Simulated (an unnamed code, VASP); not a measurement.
# Two plane-wave programs on Ta2S

File POSCAR:

```
Ta2S
1.0
    2.8048100000      0.0000000000      0.0000000000
    0.0000000000      2.8048100000      0.0000000000
    0.0000000000      0.0000000000      7.5337200000
Ta S
2 1
Direct
    0.5000000000      0.5000000000      0.1859300000
    0.5000000000      0.5000000000      0.8140700000
    0.5000000000      0.5000000000      0.5000000000
```

INCAR.step1

```
SYSTEM = Ta2S
PREC = Accurate
ENCUT = 520
EDIFF = 1E-5
ISMEAR = -1
SIGMA = 0.05
LREAL = .False.
LASPH = .True.
NELM = 100
ALGO = Normal
ISIF = 2
LWAVE = .True.
LCHARG = .False.
NBANDS = 21
GGA = PE
```

INCAR.step2

```
SYSTEM = Ta2S
PREC = Accurate
ENCUT = 520
EDIFF = 1E-6
ISMEAR = -1
SIGMA = 0.05
LREAL = .False.
LASPH = .True.
NELM = 100
ALGO = Normal
ISIF = 2
LWAVE = .False.
LCHARG = .False.
GGA = PE
LHFCALC = .True.
AEXX = 0.1
HFSCREEN = 0.2
PRECFOCK = Normal
NBANDS = 21
ISTART = 1
```

File KPOINTS:

```
regular mesh
0
Gamma
  5 5 2
  0 0 0
```

File input:

```
crystal:
  lattice:
    - [2.80481, 0.0, 0.0]
    - [0.0, 2.80481, 0.0]
    - [0.0, 0.0, 7.53372]
  atoms:
    - { symbol: Ta, position: [0.5, 0.5, 0.18593] }
    - { symbol: Ta, position: [0.5, 0.5, 0.81407] }
    - { symbol: S, position: [0.5, 0.5, 0.5] }
hamiltonian:
  xc: { exchange: pbe, correlation: pbe, exx: { coeff: 0.1, omega: 0.2 } }
  pseudopotentials: { kind: paw }
kpoints:
  mp_grid: { grid: [5, 5, 2] }
scf:
  occupations: { method: fermi_dirac, width: 0.05 }
output:
  forces: true
  stress: true
  eigenvalues: true
```

Alike in both runs: task single point; functional PBE-based screened hybrid; k mesh 5 × 5 × 2; occupations fermi-dirac, width 0.05 eV; no spin polarisation.

|  | VASP | unnamed code |
| --- | --- | --- |
| version | VASP 6.6.1 | unnamed code |
| potentials or method | VASP PAW PBE potentials, release 64 (Ta_pv, S) | unnamed-code PAW |
| plane-wave cutoff (eV) | 520 | 420 |
| valence electrons in the cell | 28 | 32 |

VASP gave:

```
gap on the k mesh at the Fermi level (eV)                     : none
pressure (GPa)                                                : 0.2
traceless stress, the component that is largest in VASP (GPa) : 5.19
rms of the force components (eV/Å)                            : 0.275
```

Task: What did the unnamed code give for the same quantities?

Result: gap on the k mesh at the Fermi level (eV): none; pressure (GPa): 0.5; traceless stress, the component that is largest in VASP (GPa): 5.22; rms of the force components (eV/Å): 0.273.

VASP's potentials were made for PBE, not for PBE-based screened hybrid. Atom by atom the forces differ by 0.002 eV/Å (rms over components). A gap of «none» marks a metal or a gap that the smearing closes. With one functional, cell and mesh, what is left measures potentials, basis and numerics. VASP's potentials hold 28 valence electrons a cell and the unnamed code's 32, so a difference there can come from the potentials and not from the codes.

The k mesh is coarse, so the values compare programs but aren't converged. Spin-orbit coupling is off throughout.

Cost of the runs:

|  | VASP | unnamed code |
| --- | --- | --- |
| wall time | not given | 36 s |
| run on | 1 core | 2 threads |
| processor | Intel Xeon Platinum 8488C (Sapphire Rapids) | AMD EPYC 7R13 (Zen 3) |
| GPUs | none | 1 NVIDIA H100 GPU |
| launch command | `mpirun -np 1 vasp_std > vasp.out` | not recorded |

Each time is that of a single run on a shared host, so it is rough. A run may also have computed things that aren't shown. The unnamed code was a development build. These times show the scale of the cost.
